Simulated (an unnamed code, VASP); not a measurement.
# One calculation of Co, two programs

```
Co
1.0
     2.12487   -1.22657   -0.03585
     2.12487    1.22657   -0.03585
    -1.27966    0.00000    7.94818
Co
4
Cartesian
  -0.6898 0.0000 1.0005
  3.6599 0.0000 6.8760
  2.2092 0.0000 4.9210
  0.7608 0.0000 2.9555
```

Alike in both runs: functional PBE; k mesh 6 × 6 × 4; occupations gaussian, width 0.1 eV; no spin polarisation.

The unnamed code relaxed the structure, and its values are those at the end. VASP's run is a single point on that final structure, the one shown.

```csv
,VASP,unnamed code
version,VASP 6.6.1,unnamed code
potentials or method,"VASP PAW PBE potentials, release 64 (Co_sv)","scalar-relativistic, plane waves, PAW"
plane-wave cutoff (eV),690,420
valence electrons in the cell,68,68
```

VASP gave:

| Item | Value |
| --- | --- |
| gap on the k mesh at the Fermi level (eV) | none |
| pressure (GPa) | -1.3 |

Task: Estimate the unnamed code's values.

Result: gap on the k mesh at the Fermi level (eV): none; pressure (GPa): 0.1.

A gap of «none» marks a metal or a gap that the smearing closes.

The k mesh is coarse, so the values compare programs but aren't converged.
